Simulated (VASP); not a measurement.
# Sr4O (P-43m) in VASP: further runs

Runs on Sr4O. Level: PBE. Tasks: relaxation of cell and atoms, single point.

Everything below comes from runs of VASP 6.6.1. Logs are shortened: lines on timing, memory, paths and dates and some standing lists are left out, and cuts for length are marked.

### 1 The cell of the first run

The structure is cubic, space group P-43m (No. 215). The conventional cell has a = 5.936 Å, b = 5.936 Å, c = 5.936 Å, α = 90.00°, β = 90.00°, γ = 90.00°. Sr (site symmetry 3m) has 1 O at 2.57 Å within 3.4 Å. O (site symmetry -43m) has 4 Sr at 2.57 Å within 3.4 Å.

### 2 Relaxation of cell and atoms, PBE (atoms taken out)

Input file INCAR:

```
SYSTEM = Sr4O
ALGO = Normal
EDIFF = 1E-6
EDIFFG = -0.04
ENCUT = 600
GGA = PE
IBRION = 2
ISIF = 3
ISMEAR = 0
LASPH = .True.
LCHARG = .False.
LREAL = .False.
LWAVE = .False.
NELM = 80
NSW = 90
PREC = Accurate
SIGMA = 0.1
```

Input file KPOINTS:

```
k-points
0
Gamma
  4 4 4
  0 0 0
```

Input file POSCAR:

```
Sr4O
1.0
    5.9363154700      0.0000000000      0.0000000000
    0.0000000000      5.9363154700      0.0000000000
    0.0000000000      0.0000000000      5.9363154700
Sr O
4 1
Direct
    0.2500000000      0.2500000000      0.2500000000
    0.7500000000      0.7500000000      0.2500000000
    0.7500000000      0.2500000000      0.7500000000
    0.2500000000      0.7500000000      0.7500000000
    0.0000000000      0.0000000000      0.0000000000
```

Potentials or basis: VASP PAW PBE potentials, release 64 (Sr_sv, O).

Launch:

```
cat potpaw_PBE.64/Sr_sv/POTCAR potpaw_PBE.64/O/POTCAR > POTCAR
mpirun -np 1 vasp_std > vasp.out
```

OUTCAR:

```text
SYSTEM = Sr4O
   EDIFF = 1E-6
   EDIFFG = -0.04
   ENCUT = 600
   GGA = PE
   IBRION = 2
   ISIF = 3
   ISMEAR = 0
   LASPH = .True.
   LREAL = .False.
   NELM = 80
   NSW = 90
   PREC = Accurate

 ion  position               nearest neighbor table
   1  0.250  0.250  0.250-   5 2.57   3 4.20   4 4.20   2 4.20   3 4.20   4 4.20   2 4.20   4 4.20
                             4 4.20   2 4.20   3 4.20   3 4.20   2 4.20
   2  0.750  0.750  0.250-   5 2.57   3 4.20   4 4.20   1 4.20   3 4.20   4 4.20   1 4.20   3 4.20
                             3 4.20   1 4.20   4 4.20   4 4.20   1 4.20
   3  0.750  0.250  0.750-   5 2.57   2 4.20   4 4.20   1 4.20   1 4.20   2 4.20   2 4.20   4 4.20
                             2 4.20   1 4.20   4 4.20   1 4.20   4 4.20
   4  0.250  0.750  0.750-   5 2.57   2 4.20   3 4.20   1 4.20   1 4.20   2 4.20   1 4.20   3 4.20
                             1 4.20   2 4.20   3 4.20   2 4.20   3 4.20
   5  0.000  0.000  0.000-   1 2.57   2 2.57   3 2.57   4 2.57

  LATTYP: Found a simple cubic cell.
 ALAT       =     5.9363154700

  Lattice vectors:

 A1 = (   5.9363154700,   0.0000000000,   0.0000000000)
 A2 = (   0.0000000000,   5.9363154700,   0.0000000000)
 A3 = (   0.0000000000,   0.0000000000,   5.9363154700)

Analysis of symmetry for initial positions (statically):
=====================================================================
 Subroutine PRICEL returns:
 Original cell was already a primitive cell.

 Routine SETGRP: Setting up the symmetry group for a
 simple cubic supercell.

 Subroutine GETGRP returns: Found 24 space group operations
 (whereof 24 operations were pure point group operations)
 out of a pool of 48 trial point group operations.

The static configuration has the point symmetry T_d .

Analysis of symmetry for dynamics (positions and initial velocities):
=====================================================================
 Subroutine PRICEL returns:
 Original cell was already a primitive cell.

 Routine SETGRP: Setting up the symmetry group for a
 simple cubic supercell.

 Subroutine GETGRP returns: Found 24 space group operations
 (whereof 24 operations were pure point group operations)
 out of a pool of 48 trial point group operations.

The dynamic configuration has the point symmetry T_d .

 Subroutine INISYM returns: Found 24 space group operations
 (whereof 24 operations are pure point group operations),
 and found     1 'primitive' translations

----------------------------------------------------------------------------------------

                                     Primitive cell

  volume of cell :     209.1948

  direct lattice vectors                    reciprocal lattice vectors
     5.936315470  0.000000000  0.000000000     0.168454659  0.000000000  0.000000000
     0.000000000  5.936315470  0.000000000     0.000000000  0.168454659  0.000000000
     0.000000000  0.000000000  5.936315470     0.000000000  0.000000000  0.168454659

  length of vectors
     5.936315470  5.936315470  5.936315470     0.168454659  0.168454659  0.168454659

  position of ions in fractional coordinates (direct lattice)
     0.250000000  0.250000000  0.250000000
     0.750000000  0.750000000  0.250000000
     0.750000000  0.250000000  0.750000000
     0.250000000  0.750000000  0.750000000
     0.000000000  0.000000000  0.000000000

  ion indices of the primitive-cell ions
   primitive index   ion index
                 1           1
                 2           2
                 3           3
                 4           4
                 5           5

----------------------------------------------------------------------------------------

 KPOINTS: k-points

Automatic generation of k-mesh.
 Grid dimensions read from file:
 generate k-points for:    4    4    4

 Generating k-lattice:

  Cartesian coordinates                     Fractional coordinates (reciprocal lattice)
     0.042113665  0.000000000  0.000000000     0.250000000  0.000000000  0.000000000
     0.000000000  0.042113665  0.000000000     0.000000000  0.250000000  0.000000000
     0.000000000  0.000000000  0.042113665     0.000000000  0.000000000  0.250000000

  Length of vectors
     0.042113665  0.042113665  0.042113665

  Shift w.r.t. Gamma in fractional coordinates (k-lattice)
     0.000000000  0.000000000  0.000000000

 Subroutine IBZKPT returns following result:
 ===========================================

 Found     10 irreducible k-points:

 Following reciprocal coordinates:
            Coordinates               Weight
  0.000000  0.000000  0.000000      1.000000
  0.250000  0.000000  0.000000      6.000000
  0.500000  0.000000  0.000000      3.000000
  0.250000  0.250000  0.000000     12.000000
  0.500000  0.250000  0.000000     12.000000
  0.500000  0.500000  0.000000      3.000000
  0.250000  0.250000  0.250000      8.000000
  0.500000  0.250000  0.250000     12.000000
  0.500000  0.500000  0.250000      6.000000
  0.500000  0.500000  0.500000      1.000000
   k-points           NKPTS =     10   k-points in BZ     NKDIM =     10   number of bands    NBANDS=     27
   number of dos      NEDOS =    301   number of ions     NIONS =      5
   total plane-waves  NPLWV = 110592
   dimension x,y,z NGX =    48 NGY =   48 NGZ =   48
   dimension x,y,z NGXF=    96 NGYF=   96 NGZF=   96
   ions per type =               4   1
   NGX,Y,Z   is equivalent  to a cutoff of  13.44, 13.44, 13.44 a.u.
   NGXF,Y,Z  is equivalent  to a cutoff of  26.88, 26.88, 26.88 a.u.
 SYSTEM =  Sr4O
   PREC   = accura    normal or accurate (medium, high low for compatibility)
   ISTART =      0    job   : 0-new  1-cont  2-samecut
   ICHARG =      2    charge: 1-file 2-atom 10-const
   ISPIN  =      1    spin polarized calculation?
   LNONCOLLINEAR =      F non collinear calculations
   LSORBIT =      F    spin-orbit coupling
   LASPH  =      T    aspherical Exc in radial PAW
   ENCUT  =  600.0 eV  44.10 Ry    6.64 a.u.  11.86 11.86 11.86*2*pi/ulx,y,z
   NELM   =     80;   NELMIN=  2; NELMDL= -5     # of ELM steps
   EDIFF  = 0.1E-05   stopping-criterion for ELM
   LREAL  =      F    real-space projection
   EDIFFG = -.4E-01   stopping-criterion for IOM
   NSW    =     90    number of steps for IOM
   IBRION =      2    ionic relax: 0-MD 1-quasi-New 2-CG
   NFREE  =      1    steps in history (QN), initial steepest desc. (CG)
   ISIF   =      3    stress and relaxation
   ISYM   =      2    0-nonsym 1-usesym 2-fastsym
   POTIM  = 0.5000    time-step for ionic-motion
   TEBEG  =    0.0;   TEEND  =   0.0 temperature during run
   PSTRESS=    0.0 pullay stress
   NELECT =      46.0000    total number of electrons
   NUPDOWN=      -1.0000    fix difference up-down
   EMIN   =  10.00;   EMAX   =-10.00  energy-range for DOS
   EFERMI =   0.00;   METHOD = LEGACY
   ISMEAR =     0;   SIGMA  =   0.10  broadening in eV -4-tet -1-fermi 0-gaus
   EFERMI_NEDOS =   21; number of points for ismear=-14 and -15
   IALGO  =     38    algorithm
   IMIX   =      4    mixing-type and parameters
     AMIX     =   0.40;   BMIX     =  1.00
     AMIX_MAG =   1.60;   BMIX_MAG =  1.00
  volume/ion in A,a.u.               =      41.84       282.34
  Fermi-wavevector in a.u.,A,eV,Ry     =   0.988122  1.867279 13.284520  0.976385
  Thomas-Fermi vector in A             =   2.119625
   LORBIT       =      0    0 simple, 1 ext, 2 COOP (PROOUT), +10 PAW based schemes
   GGA     = PE    functional components
   LHFCALC =     F    Hartree Fock is set to
   AEXX    =    0.0000 exact exchange contribution
   IVDW    =     0    specifies the selected vdW correction
   LEPSILON=     F    determine dielectric tensor
   LRPA    =     F    only Hartree local field effects (RPA)
 conjugate gradient relaxation of ions
 non-spin polarized calculation
 Gauss-broadening in eV      SIGMA  =   0.10
  energy-cutoff  :      600.00
  volume of cell :      209.19
 maximum number of plane-waves:      7024
 NGX is ok and might be reduce to    48

--------------------------------------- Ionic step        1  -------------------------------------------

 number of electron      45.9999997 magnetization

 Free energy of the ion-electron system (eV)
  ---------------------------------------------------
  ext. energy  EPLUGINS =         0.00000000
  ---------------------------------------------------
  free energy    TOTEN  =       -16.04143574 eV

  energy without entropy =      -16.01933641  energy(sigma->0) =      -16.03038608

------------------------ aborting loop because EDIFF is reached ----------------------------------------

  FORCE on cell =-STRESS in cart. coord.  units (eV):
  Direction    XX          YY          ZZ          XY          YZ          ZX
  --------------------------------------------------------------------------------------
  -------------------------------------------------------------------------------------
  Total       -0.8546013     -0.8546013     -0.8546013      0.0000000      0.0000000      0.0000000
  in kB       -6.5452041     -6.5452041     -6.5452041      0.0000000      0.0000000      0.0000000
  external PRESSURE =      -6.5452041 kB  Pullay stress =       0.0000000 kB
[... 258 lines left out ...]
  energy  without entropy=      -16.6844923438  energy(sigma->0) =      -16.69389662

--------------------------------------- Ionic step        8  -------------------------------------------

 number of electron      46.0000009 magnetization

 Free energy of the ion-electron system (eV)
  ---------------------------------------------------
  ext. energy  EPLUGINS =         0.00000000
  ---------------------------------------------------
  free energy    TOTEN  =       -16.70781456 eV

  energy without entropy =      -16.68932870  energy(sigma->0) =      -16.69857163

 E-fermi :   1.4335     XC(G=0):  -7.3009

 val. band max:        1.4114988294   @ k =   0.5000   0.2500   0.0000
 cond. band min:       1.4663432061   @ k =   0.5000   0.5000   0.5000
 fundamental gap:      0.0548443768
 Fermi energy:         1.4334651091

 k-point     1 :       0.0000    0.0000    0.0000
  band No.  band energies     occupation
      1     -34.7663      2.00000
      2     -34.7366      2.00000
      3     -34.7366      2.00000
      4     -34.7366      2.00000
      5     -18.1059      2.00000
      6     -16.8983      2.00000
[... 321 lines left out ...]
  FREE ENERGIE OF THE ION-ELECTRON SYSTEM (eV)
  ---------------------------------------------------
  free  energy   TOTEN  =       -16.7078145610 eV

  energy  without entropy=      -16.6893286951  energy(sigma->0) =      -16.69857163

 reached required accuracy - stopping structural energy minimisation
```

It took 5.8 min on 1 thread of Intel Xeon Platinum 8559C (Emerald Rapids), shared host; peak memory 0.36 GiB.

What came out:

| Property | Result |
| --- | --- |
| Free energy | -16.7078 eV |
| Relaxed volume | 45.97 Å³/atom |
| Relaxed cell | a = 6.126 Å, b = 6.126 Å, c = 6.126 Å, α = 90.00°, β = 90.00°, γ = 90.00° |
| Space group after relaxing (to 0.1 Å) | P-43m (No. 215) |
| Energy gained by relaxing | 133.3 meV/atom |
| Ionic steps | 8 |
| Pressure after relaxing | 0.0 GPa |
| Band gap on the k mesh | zero (bands 23 and 24 overlap by 1.21 eV) |

The path:
| step | energy change (eV) | largest force (eV/Å) | pressure (GPa) | volume (Å³) |
| --- | --- | --- | --- | --- |
| 1 | 0.0000 | 1.3300 | -0.65 | 209.19 |
| 2 | -0.2994 | 0.9366 | 0.28 | 204.06 |
| 3 | -0.4463 | 0.1163 | 2.31 | 196.98 |
| 4 | -0.6140 | 0.1074 | 1.25 | 212.38 |
| 5 | -0.6421 | 0.3278 | 0.46 | 231.12 |
| 6 | -0.6489 | 0.2756 | 0.64 | 226.08 |
| 7 | -0.6619 | 0.1107 | -0.37 | 231.87 |
| 8 | -0.6664 | 0.0123 | -0.04 | 229.87 |

Final structure:
```
Sr O
1.0
     6.12578    0.00000    0.00000
     0.00000    6.12578    0.00000
     0.00000    0.00000    6.12578
Sr O
4 1
Cartesian
  1.3764 1.3764 1.3764
  4.7494 4.7494 1.3764
  4.7494 1.3764 4.7494
  1.3764 4.7494 4.7494
  0.0000 0.0000 0.0000
```

Caveat: the cell differs from its parent crystal (atoms taken out).

### 3 Single point, PBE, collinear spin, ferromagnetic start (atoms taken out)

Input file INCAR:

```
PREC = Accurate
ENCUT = 520
EDIFF = 1E-7
ISMEAR = 0
SIGMA = 0.1
LREAL = F
LASPH = T
NELM = 150
ALGO = Normal
ISIF = 2
LWAVE = F
LCHARG = F
ISPIN = 2
MAGMOM = 0 0 0 0 1
LORBIT = 11
GGA = PE
NBANDS = 35
```

Input file KPOINTS:

```
Automatic mesh
0
Gamma
  4 4 4
```

POSCAR is that of step 2.

Potentials or basis: VASP PAW PBE potentials, release 64 (Sr_sv, O).

Launch:

```
cat potpaw_PBE.64/Sr_sv/POTCAR potpaw_PBE.64/O/POTCAR > POTCAR
mpirun -np 1 vasp_std > vasp.out
```

Run time: 3 min. Hardware: 1 thread of Intel Xeon Platinum 8559C (Emerald Rapids), shared host; peak memory 0.44 GiB.

The run converged. Its results:

- Free energy: -16.0402 eV
- Pressure: -0.6 GPa
- Band gap on the k mesh: zero (filled and empty bands overlap)
- Net moment: 0.00 μB per cell
- Valence electrons inside the program's atomic spheres: Sr 7.94; O 4.90

Levels at points of the mesh, in eV from the Fermi level:
Spin up:
| k point | band 19 | band 20 | band 21 | band 22 | band 23 | band 24 | band 25 | band 26 | band 27 | band 28 |
| --- | --- | --- | --- | --- | --- | --- | --- | --- | --- | --- |
| (0.00, 0.00, 0.00) | -2.83 | -2.83 | -2.83 | 0.21 | 0.21 | 0.21 | 0.60 | 0.60 | 0.91 | 1.44 |
| (0.50, 0.00, 0.00) | -2.73 | -2.73 | -1.62 | -1.45 | 0.66 | 0.66 | 0.87 | 0.95 | 1.03 | 1.27 |
| (0.50, 0.50, 0.00) | -2.85 | -2.78 | -1.10 | -0.69 | -0.69 | -0.17 | 1.13 | 1.31 | 1.31 | 1.55 |
| (0.50, 0.50, 0.50) | -2.82 | -2.82 | -0.67 | -0.67 | -0.67 | -0.27 | 0.69 | 0.69 | 0.69 | 2.51 |
Spin down:
| k point | band 21 | band 22 | band 23 | band 24 | band 25 | band 26 |
| --- | --- | --- | --- | --- | --- | --- |
| (0.00, 0.00, 0.00) | -2.83 | 0.21 | 0.21 | 0.21 | 0.60 | 0.60 |
| (0.50, 0.00, 0.00) | -1.62 | -1.45 | 0.66 | 0.66 | 0.87 | 0.95 |
| (0.50, 0.50, 0.00) | -1.10 | -0.69 | -0.69 | -0.17 | 1.13 | 1.31 |
| (0.50, 0.50, 0.50) | -0.67 | -0.67 | -0.67 | -0.28 | 0.69 | 0.69 |

Caveat: the cell differs from its parent crystal (atoms taken out).

The gap in the log of VASP goes by the Fermi energy; the results here count the filled bands.